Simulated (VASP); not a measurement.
GaIr, 2 atoms in the cell. It takes space group Cmmm (No. 65, orthorhombic). The conventional cell has a = 4.238 Å, b = 4.259 Å, c = 3.004 Å, α = 90.00°, β = 90.00°, γ = 90.00°. Within 3.4 Å of Ga (site symmetry mmm) lie 8 Ir at 2.60 to 2.61 Å and 6 Ga at 3.00 Å. Ir (site symmetry mmm) has 8 Ga at 2.60 to 2.61 Å and 6 Ir at 3.00 Å within 3.4 Å.  This cell differs from its parent crystal: strain +0.0050 x Voigt [0, 0, 0, 1, 0, 0].

```yaml
Program: VASP 6.6.1
Task: single point
Functional: r2SCAN
Potentials_or_basis: VASP PAW PBE potentials, release 64 (Ga_d, Ir)
Cutoff: 520 eV
k_mesh: 16 × 16 × 16
Occupations: gaussian, width 0.15 eV
Spin: no spin polarisation
Dipole_correction: no
Further_INCAR_settings: ALGO = Normal; EDIFF = 1e-06; NBANDS = 18
```

Potentials or basis: VASP PAW PBE potentials, release 64 (Ga_d, Ir).

Launch:

```sh
$ cat potpaw_PBE.64/Ga_d/POTCAR potpaw_PBE.64/Ir/POTCAR > POTCAR
$ cp INCAR.step1 INCAR
$ mpirun -np 1 vasp_std > vasp.out
$ cp INCAR.step2 INCAR
$ mpirun -np 1 vasp_std > vasp.out
```

Hardware: 1 thread of Intel(R) Xeon(R) 6975P-C (Granite Rapids), on a shared host.

**Question.** How long does it take, and how much memory?

**Answer.** It took 5.5 min on 1 thread of Intel(R) Xeon(R) 6975P-C (Granite Rapids), on a shared host, peak memory 0.42 GiB. Counts: k points 657.
